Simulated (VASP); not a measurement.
# Be: single point with PBEsol

The system is Be.

```
CELL_PARAMETERS angstrom
0.00000 2.09019 2.09019
2.09019 0.00000 2.09019
2.09019 2.09019 0.00000
ATOMIC_POSITIONS crystal
Be 0.00000 0.00000 0.00000
```

This cell differs from its parent crystal: Sr replaced by Be, lengths x 0.695, strained.

```json
{
  "Program": "VASP 6.6.1",
  "Task": "single point",
  "Functional": "PBEsol",
  "Potentials or basis": "VASP PAW PBE potentials, release 64 (Be)",
  "Cutoff": "600 eV",
  "k mesh": "8 × 8 × 8",
  "Occupations": "gaussian, width 0.1 eV",
  "Spin": "no spin polarisation"
}
```

```yaml
Pressure: -23.5 GPa
Band_gap_on_the_k_mesh: zero (bands 1 and 2 overlap by 2.17 eV)
```

Levels at points of the mesh, in eV from the Fermi level:
| k point | band 1 | band 2 | band 3 | band 4 | band 5 | band 6 |
| --- | --- | --- | --- | --- | --- | --- |
| (0.00, 0.00, 0.00) | -6.84 | 10.31 | 10.31 | 10.31 | 18.10 | 18.10 |
| (0.50, 0.00, 0.00) | -1.86 | -0.73 | 8.94 | 8.94 | 16.59 | 16.59 |
| (0.50, 0.50, 0.00) | -0.55 | 1.82 | 5.69 | 5.69 | 10.36 | 11.36 |

Wall time 2.7 s on 1 thread of Intel(R) Xeon(R) Platinum 8259CL CPU @ 2.50GHz (Skylake/Cascade Lake) (shared host), peak memory 0.13 GiB.

Caveat: the cell differs from its parent crystal (Sr replaced by Be, lengths x 0.695, strained); the cell stands under tension; the PAW data sets were made with another functional, which shifts forces and pressure a little.
